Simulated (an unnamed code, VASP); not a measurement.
Cs2BP2: VASP beside the unnamed code

```xyz
10
Lattice="0.0000 0.0000 6.1022 6.9565 -3.6745 3.0511 6.9565 3.6745 -3.0511" Properties=species:S:1:pos:R:3 pbc="T T T"
Cs    4.8849    2.4722    0.0000
Cs    9.0282   -2.4722    6.1022
Cs    4.8849   -2.4722    3.0511
Cs    9.0282    2.4722    3.0511
B     6.9565    0.0000    1.5255
B     6.9565    0.0000    4.5766
P     8.1712   -1.1170    3.0511
P     5.7419    1.1170    3.0511
P     8.1712    1.1170    0.0000
P     5.7419   -1.1170    6.1022
```

Alike in both runs: task single point; functional PBE; k mesh 6 × 6 × 6; occupations gaussian, width 0.0232 eV; no spin polarisation.

```csv
,VASP,unnamed code
version,VASP 6.6.1,unnamed code
potentials or method,"VASP PAW PBE potentials, release 64 (Cs_sv, B, P)",PAW plane waves
plane-wave cutoff (eV),520,420
valence electrons in the cell,62,62
```

```tsv
	VASP	unnamed code	unnamed code less VASP
pressure (GPa)	-4.1	-4.1	-0.05
traceless stress, the component that is largest in VASP (GPa)	-0.53	-0.54	-0.010
rms of the force components (eV/Å)	0.938	0.935	-0.0031
```

Atom by atom the forces differ by 0.004 eV/Å (rms over components).

Neither program's run includes spin-orbit coupling.

Cost of the runs:

- unnamed code: 111 s of wall time on 1 thread of an Intel Xeon 6975P-C (Granite Rapids), started by `dft run input.yaml --threads 1 --pin off --max-ram 2560MiB --backend cpu --events-out ev --progress --plain --runs-dir out`.

Each time is that of a single run on a host shared with other jobs, which can slow it. A run may also have computed things that aren't shown. The unnamed code was a development build.
